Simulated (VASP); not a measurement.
# BaTiO3 (Amm2) in VASP: single point with r2SCAN

Aim: the single point of BaTiO3 with r2SCAN.

Program: VASP 6.6.1. These are calculated values, not measurements. Logs are shortened: lines on timing, memory, paths and dates and some standing lists are left out, and cuts for length are marked.

## 1. The cell of the first run

The structure is orthorhombic, space group Amm2 (No. 38). Conventional cell: a = 3.964 Å, b = 5.648 Å, c = 5.667 Å, α = 90.00°, β = 90.00°, γ = 90.00°. Within 3.7 Å of Ba (site symmetry mm2) lie 12 O at 2.77 to 2.90 Å and 8 Ti at 3.39 to 3.52 Å. Ti (site symmetry mm2) has 6 O at 1.91 to 2.09 Å within 2.5 Å. Within 2.6 Å of O (site symmetry mm2) lie 2 Ti at 1.99 Å. O (site symmetry m) has 2 Ti at 1.91 to 2.09 Å within 2.5 Å.

## 2. Single point, r2SCAN

File POSCAR:

```
BaTiO3
1.0
   -3.9643788700     -2.8239452100      2.8336056800
    0.0000000000      0.0000000000      5.6672113600
   -3.9643788700      2.8239452100      2.8336056800
Ba Ti O
2 2 6
Direct
    0.0000000000      0.0000000000      0.0000000000
    0.5000000000      0.5000000000      0.5000000000
    0.2500000000      0.2643000000      0.2500000000
    0.7500000000      0.7643000000      0.7500000000
    0.0000000000      0.4890000000      0.0000000000
    0.5000000000      0.9890000000      0.5000000000
    0.4939000000      0.4983300000      0.0061000000
    0.9939000000      0.9983300000      0.5061000000
    0.0061000000      0.4983300000      0.4939000000
    0.5061000000      0.9983300000      0.9939000000
```

File INCAR.step1:

```
SYSTEM = BaTiO3
ALGO     = Normal         ! electronic algorithm
EDIFF    = 1E-5           ! SCF threshold, eV
ENCUT    = 660            ! plane-wave cutoff, eV
GGA      = PE             ! functional
GGA_COMPAT= .False.      
ISMEAR   = -1             ! smearing method
LASPH    = .True.         ! aspherical terms in the spheres
LCHARG   = .False.        ! write CHGCAR
LREAL    = .False.        ! projectors in reciprocal space
LWAVE    = .True.         ! write WAVECAR
NBANDS   = 51             ! bands
NELM     = 120            ! most SCF steps
PREC     = Accurate       ! precision mode
SIGMA    = 0.0114         ! smearing width, eV
```

File INCAR.step2:

```
SYSTEM = BaTiO3
ALGO     = Normal         ! electronic algorithm
EDIFF    = 1E-6           ! SCF threshold, eV
ENCUT    = 660            ! plane-wave cutoff, eV
GGA_COMPAT= .False.      
ISIF     = 2              ! what is computed and relaxed
ISMEAR   = -1             ! smearing method
ISTART   = 1            
LASPH    = .True.         ! aspherical terms in the spheres
LCHARG   = .True.         ! write CHGCAR
LELF     = .True.         ! ELF
LMIXTAU  = .True.       
LREAL    = .False.        ! projectors in reciprocal space
LVHAR    = .True.       
LWAVE    = .False.        ! write WAVECAR
METAGGA  = R2SCAN         ! meta-GGA
NBANDS   = 51             ! bands
NELM     = 120            ! most SCF steps
PREC     = Accurate       ! precision mode
SIGMA    = 0.0114         ! smearing width, eV
```

File KPOINTS:

```
k-points
0
Gamma
  6 6 6
  0 0 0
```

Potentials or basis: VASP PAW PBE potentials, release 64 (Ba_sv, Ti_sv, O).

Run with:

```sh
cat potpaw_PBE.64/Ba_sv/POTCAR potpaw_PBE.64/Ti_sv/POTCAR potpaw_PBE.64/O/POTCAR > POTCAR
cp INCAR.step1 INCAR
mpirun -np 1 vasp_std > vasp.out
cp INCAR.step2 INCAR
mpirun -np 1 vasp_std > vasp.out
```

OUTCAR:

```text
SYSTEM = BaTiO3
   EDIFF = 1E-6
   ENCUT = 660
   ISIF = 2
   ISMEAR = -1
   ISTART = 1
   LASPH = .True.
   LREAL = .False.
   METAGGA = R2SCAN
   NELM = 120
   PREC = Accurate

 ion  position               nearest neighbor table
   1  0.000  0.000  0.000-   5 2.77   8 2.80  10 2.80   7 2.80   9 2.80   6 2.82   6 2.82  10 2.83
                             8 2.83   9 2.83   7 2.83   5 2.90   3 3.39   4 3.39   3 3.45   3 3.45
   2  0.500  0.500  0.500-   6 2.77   7 2.80   9 2.80   8 2.80  10 2.80   5 2.82   5 2.82   9 2.83
                             7 2.83  10 2.83   8 2.83   6 2.90   4 3.39   3 3.39   4 3.45   4 3.45
   3  0.250  0.264  0.250-   7 1.91   9 1.91   5 1.99   6 1.99   8 2.09  10 2.09   1 3.39   2 3.39
                             1 3.45   1 3.45   2 3.45   2 3.45   2 3.52   1 3.52
   4  0.750  0.764  0.750-   8 1.91  10 1.91   5 1.99   6 1.99   9 2.09   7 2.09   2 3.39   1 3.39
                             2 3.45   2 3.45   1 3.45   1 3.45   1 3.52   2 3.52
   5  0.000  0.489  0.000-   3 1.99   4 1.99   1 2.77   2 2.82   2 2.82   1 2.90
   6  0.500  0.989  0.500-   3 1.99   4 1.99   2 2.77   1 2.82   1 2.82   2 2.90
   7  0.494  0.498  0.006-   3 1.91   4 2.09   1 2.80   2 2.80   1 2.83   2 2.83
   8  0.994  0.998  0.506-   4 1.91   3 2.09   2 2.80   1 2.80   2 2.83   1 2.83
   9  0.006  0.498  0.494-   3 1.91   4 2.09   1 2.80   2 2.80   1 2.83   2 2.83
  10  0.506  0.998  0.994-   4 1.91   3 2.09   2 2.80   1 2.80   2 2.83   1 2.83

  LATTYP: Found a body centered orthorhombic cell.
 ALAT       =     5.6478904200
 B/A-ratio  =     1.0034209127
 C/A-ratio  =     1.4038441171

  Lattice vectors:

 A1 = (   3.9643788700,  -2.8239452100,   2.8336056800)
 A2 = (   3.9643788700,   2.8239452100,  -2.8336056800)
 A3 = (  -3.9643788700,   2.8239452100,   2.8336056800)

Analysis of symmetry for initial positions (statically):
=====================================================================
 Subroutine PRICEL returns following result:

  LATTYP: Found a base centered orthorhombic cell.
 ALAT       =     5.6478904200
 B/A-ratio  =     1.0034209127
 C/A-ratio  =     0.7019220585

  Lattice vectors:

 A1 = (   0.0000000000,  -2.8239452100,  -2.8336056800)
 A2 = (   0.0000000000,  -2.8239452100,   2.8336056800)
 A3 = (  -3.9643788700,   0.0000000000,   0.0000000000)

   2 primitive cells build up your supercell.

 Routine SETGRP: Setting up the symmetry group for a
 body centered orthorhombic supercell.

 Subroutine GETGRP returns: Found  4 space group operations
 (whereof  4 operations were pure point group operations)
 out of a pool of  8 trial point group operations.

The static configuration has the point symmetry C_2v.

Analysis of symmetry for dynamics (positions and initial velocities):
=====================================================================
 Subroutine PRICEL returns following result:

  LATTYP: Found a base centered orthorhombic cell.
 ALAT       =     5.6478904200
 B/A-ratio  =     1.0034209127
 C/A-ratio  =     0.7019220585

  Lattice vectors:

 A1 = (   0.0000000000,  -2.8239452100,  -2.8336056800)
 A2 = (   0.0000000000,  -2.8239452100,   2.8336056800)
 A3 = (  -3.9643788700,   0.0000000000,   0.0000000000)

   2 primitive cells build up your supercell.

 Routine SETGRP: Setting up the symmetry group for a
 body centered orthorhombic supercell.

 Subroutine GETGRP returns: Found  4 space group operations
 (whereof  4 operations were pure point group operations)
 out of a pool of  8 trial point group operations.

The dynamic configuration has the point symmetry C_2v.

 Subroutine INISYM returns: Found  4 space group operations
 (whereof  4 operations are pure point group operations),
 and found     2 'primitive' translations

----------------------------------------------------------------------------------------

                                     Primitive cell

  volume of cell :      63.4455

  direct lattice vectors                    reciprocal lattice vectors
     0.000000000 -2.823945210 -2.833605680     0.000000000 -0.177057260 -0.176453627
     0.000000000 -2.823945210  2.833605680     0.000000000 -0.177057260  0.176453627
    -3.964378870  0.000000000  0.000000000    -0.252246325  0.000000000  0.000000000

  length of vectors
     4.000498431  4.000498431  3.964378870     0.249970310  0.249970310  0.252246325

  position of ions in fractional coordinates (direct lattice)
     0.000000000  0.000000000  0.000000000
     0.485700000  0.514300000  0.500000000
     0.511000000  0.489000000  0.000000000
     0.495570000  0.992230000  0.500000000
     0.007770000  0.504430000  0.500000000

  ion indices of the primitive-cell ions
   primitive index   ion index
                 1           1
                 2           4
                 3           5
                 4           8
                 5          10

----------------------------------------------------------------------------------------

 KPOINTS: k-points

Automatic generation of k-mesh.
 Grid dimensions read from file:
 generate k-points for:    6    6    6

 Generating k-lattice:

  Cartesian coordinates                     Fractional coordinates (reciprocal lattice)
    -0.021020527 -0.029509543  0.000000000     0.166666667  0.000000000  0.000000000
     0.021020527  0.000000000  0.029408938     0.000000000  0.166666667  0.000000000
    -0.021020527  0.029509543  0.000000000     0.000000000  0.000000000  0.166666667

  Length of vectors
     0.036230867  0.036148972  0.036230867

  Shift w.r.t. Gamma in fractional coordinates (k-lattice)
     0.000000000  0.000000000  0.000000000

 Subroutine IBZKPT returns following result:
 ===========================================

 Found     46 irreducible k-points:

 Following reciprocal coordinates:
            Coordinates               Weight
  0.000000  0.000000  0.000000      1.000000
  0.166667  0.000000  0.000000      4.000000
  0.333333  0.000000 -0.000000      4.000000
  0.500000  0.000000 -0.000000      2.000000
  0.000000  0.166667  0.000000      4.000000
  0.166667  0.166667  0.000000      4.000000
[... 16 lines left out ...]
  0.500000  0.000000  0.166667      4.000000
 -0.333333  0.000000  0.166667      4.000000
 [... further k-points ...]
   k-points           NKPTS =     46   k-points in BZ     NKDIM =     46   number of bands    NBANDS=     51
   number of dos      NEDOS =    301   number of ions     NIONS =     10
   total plane-waves  NPLWV = 110592
   dimension x,y,z NGX =    48 NGY =   48 NGZ =   48
   dimension x,y,z NGXF=    96 NGYF=   96 NGZF=   96
   ions per type =               2   2   6
   NGX,Y,Z   is equivalent  to a cutoff of  14.17, 14.08, 14.17 a.u.
   NGXF,Y,Z  is equivalent  to a cutoff of  28.34, 28.16, 28.34 a.u.
 SYSTEM =  BaTiO3
   PREC   = accura    normal or accurate (medium, high low for compatibility)
   ISTART =      1    job   : 0-new  1-cont  2-samecut
   ICHARG =      0    charge: 1-file 2-atom 10-const
   ISPIN  =      1    spin polarized calculation?
   LNONCOLLINEAR =      F non collinear calculations
   LSORBIT =      F    spin-orbit coupling
   LASPH  =      T    aspherical Exc in radial PAW
   ENCUT  =  660.0 eV  48.51 Ry    6.96 a.u.  11.80 11.87 11.80*2*pi/ulx,y,z
   NELM   =    120;   NELMIN=  2; NELMDL=  0     # of ELM steps
   EDIFF  = 0.1E-05   stopping-criterion for ELM
   LREAL  =      F    real-space projection
   EDIFFG = 0.1E-04   stopping-criterion for IOM
   NSW    =      0    number of steps for IOM
   IBRION =     -1    ionic relax: 0-MD 1-quasi-New 2-CG
   NFREE  =      0    steps in history (QN), initial steepest desc. (CG)
   ISIF   =      2    stress and relaxation
   ISYM   =      2    0-nonsym 1-usesym 2-fastsym
   POTIM  = 0.5000    time-step for ionic-motion
   TEBEG  =    0.0;   TEEND  =   0.0 temperature during run
   PSTRESS=    0.0 pullay stress
   NELECT =      80.0000    total number of electrons
   NUPDOWN=      -1.0000    fix difference up-down
   EMIN   =  10.00;   EMAX   =-10.00  energy-range for DOS
   EFERMI =   0.00;   METHOD = LEGACY
   ISMEAR =    -1;   SIGMA  =   0.01  broadening in eV -4-tet -1-fermi 0-gaus
   EFERMI_NEDOS =   21; number of points for ismear=-14 and -15
   IALGO  =     38    algorithm
   IMIX   =      4    mixing-type and parameters
     AMIX     =   0.40;   BMIX     =  1.00
     AMIX_MAG =   1.60;   BMIX_MAG =  1.00
  volume/ion in A,a.u.               =      12.69        85.63
  Fermi-wavevector in a.u.,A,eV,Ry     =   1.403765  2.652732 26.811062  1.970557
  Thomas-Fermi vector in A             =   2.526395
   LORBIT       =      0    0 simple, 1 ext, 2 COOP (PROOUT), +10 PAW based schemes
   METAGGA = R2SCAN    functional components
   LHFCALC =     F    Hartree Fock is set to
   AEXX    =    0.0000 exact exchange contribution
   IVDW    =     0    specifies the selected vdW correction
   LEPSILON=     F    determine dielectric tensor
   LRPA    =     F    only Hartree local field effects (RPA)
 non-spin polarized calculation
  energy-cutoff  :      660.00
  volume of cell :      126.89
 maximum number of plane-waves:      4917
   NGX = 23   NGY = 23   NGZ = 23

 number of electron      79.9999999 magnetization

 Free energy of the ion-electron system (eV)
  ---------------------------------------------------
  ext. energy  EPLUGINS =         0.00000000
  ---------------------------------------------------
  free energy    TOTEN  =      -148.47696283 eV

  energy without entropy =     -148.47696283  energy(sigma->0) =     -148.47696283

 E-fermi :   3.9776     XC(G=0): -11.9724

 val. band max:        3.6091948961   @ k =   0.0000   0.0000   0.0000
 cond. band min:       5.9057994210   @ k =   0.0000   0.0000   0.0000
 fundamental gap:      2.2966045249
 Fermi energy:         3.9775989483

 k-point     1 :       0.0000    0.0000    0.0000
  band No.  band energies     occupation
      1     -55.1214      2.00000
      2     -55.1179      2.00000
      3     -30.3599      2.00000
      4     -30.3584      2.00000
      5     -30.3461      2.00000
      6     -30.3068      2.00000
[... 43 lines left out ...]
     50       9.2732      0.00000
     51      11.0056      0.00000
[... 1240 lines left out ...]
     50      10.8963      0.00000
     51      10.9668      0.00000

 [... further k-points ...]

------------------------ aborting loop because EDIFF is reached ----------------------------------------

  FORCE on cell =-STRESS in cart. coord.  units (eV):
  Direction    XX          YY          ZZ          XY          YZ          ZX
  --------------------------------------------------------------------------------------
  -------------------------------------------------------------------------------------
  Total        3.0446984      3.0297880      2.4567440      0.0000000      0.0000000      0.0000000
  in kB       38.4435988     38.2553335     31.0198479      0.0000000      0.0000000      0.0000000
  external PRESSURE =      35.9062601 kB  Pullay stress =       0.0000000 kB

 VOLUME and BASIS-vectors are now :
 -----------------------------------------------------------------------------
  energy-cutoff  :      660.00
  volume of cell :      126.89
      direct lattice vectors                 reciprocal lattice vectors
    -3.964378870 -2.823945210  2.833605680    -0.126123162 -0.177057260  0.000000000
     0.000000000  0.000000000  5.667211360     0.126123162  0.000000000  0.176453627
    -3.964378870  2.823945210  2.833605680    -0.126123162  0.177057260  0.000000000

 POSITION                                       TOTAL-FORCE (eV/Angst)
 -----------------------------------------------------------------------------------
      0.00000      0.00000      0.00000         0.000000      0.000000      0.217564
     -3.96438      0.00000      5.66721         0.000000      0.000000      0.217564
     -1.98219      0.00000      2.91465         0.000000      0.000000     -0.001861
     -5.94657      0.00000      8.58186        -0.000000      0.000000     -0.001861
      0.00000      0.00000      2.77127        -0.000000      0.000000      0.228218
     -3.96438      0.00000      8.43848         0.000000      0.000000      0.228218
     -1.98219     -1.37752      4.24094         0.000000     -0.029648     -0.221961
     -5.94657     -1.37752      9.90816         0.000000     -0.029648     -0.221961
     -1.98219      1.37752      4.24094         0.000000      0.029648     -0.221961
     -5.94657      1.37752      9.90816         0.000000      0.029648     -0.221961
 -----------------------------------------------------------------------------------
    total drift:                                0.000000     -0.000000     -0.001753

  FREE ENERGIE OF THE ION-ELECTRON SYSTEM (eV)
  ---------------------------------------------------
  free  energy   TOTEN  =      -148.4769628267 eV

  energy  without entropy=     -148.4769628267  energy(sigma->0) =     -148.47696283
```

It took 67 min on 1 thread of Oxide Virtual Turin-like, shared host; peak memory 0.56 GiB.

Results:

```
Free energy            : -148.4770 eV
Pressure               : 3.6 GPa
Largest force          : 0.228 eV/Å
Band gap on the k mesh : 2.30 eV
```

Forces in eV/Å, atoms in the order of the input:
```
Ba   0.000  0.000  0.218
Ba   0.000  0.000  0.218
Ti   0.000  0.000 -0.002
Ti   0.000  0.000 -0.002
O    0.000  0.000  0.228
O    0.000  0.000  0.228
O    0.000 -0.030 -0.222
O    0.000 -0.030 -0.222
O    0.000  0.030 -0.222
O    0.000  0.030 -0.222
```

Caveat: the cell stands under pressure; the PAW data sets were made with another functional, which shifts forces and pressure a little; spin-orbit coupling is left out, which moves the levels of the heavy elements.
